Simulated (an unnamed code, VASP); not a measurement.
# One calculation of FeO, two programs

```
Fe O
1.0
     0.00000    2.15540    2.15540
     2.15540    0.00000    2.15540
     2.15540    2.15540    0.00000
Fe O
1 1
Cartesian
  0.0000 0.0000 0.0000
  2.1554 2.1554 2.1554
```

Alike in both runs: functional PBE-based screened hybrid with a share of 0.25 of exact exchange and HFSCREEN = 0.3; k mesh 6 × 6 × 6; occupations fermi-dirac, width 0.05 eV; collinear spin.

|  | VASP | unnamed code |
| --- | --- | --- |
| version | VASP 6.6.1 | unnamed code |
| potentials or method | VASP PAW PBE potentials, release 64 (Fe, O) | unnamed-code PAW |
| plane-wave cutoff (eV) | 520 | 420 |
| valence electrons in the cell | 14 | 22 |
| task | single point | band structure |

|  | VASP | unnamed code | unnamed code less VASP |
| --- | --- | --- | --- |
| gap on the k mesh at the Fermi level (eV) | none | none | - |
| pressure (GPa) | -6.3 | -7.0 | -0.68 |
| net moment per atom (μB) | 2.00 | 2.00 | 0.000 |
| size of the moment on the site where the two differ most (μB) | 3.73 | 3.62 | -0.110 |

VASP's potentials were made for PBE, not for PBE-based screened hybrid. Site moments also hang on the region over which each program counts them. A gap of «none» marks a metal or a gap that the smearing closes. The functional is the same, so the differences come from potentials, cutoffs and numerics. VASP's potentials hold 14 valence electrons a cell and the unnamed code's 22, so a difference there can come from the potentials and not from the codes.

The k mesh is coarse, so the values compare programs but aren't converged. Noted on the unnamed code's run: the magnetic or orbital state may not be the lowest.

Time and hardware:

|  | VASP | unnamed code |
| --- | --- | --- |
| wall time | not given | 154 s |
| run on | 1 core | 2 threads |
| processor | Intel Xeon 8259CL | Arm Neoverse V2 |
| launch command | `mpirun -np 1 vasp_std > vasp.out` | `dft run input.yaml --threads 2 --pin off --max-ram 5632MiB --backend cpu --events-out ev --progress --plain --runs-dir out` |

Each run was timed once on a shared host, so it is rough. A run may also have computed things that aren't shown. The unnamed code was a development build.
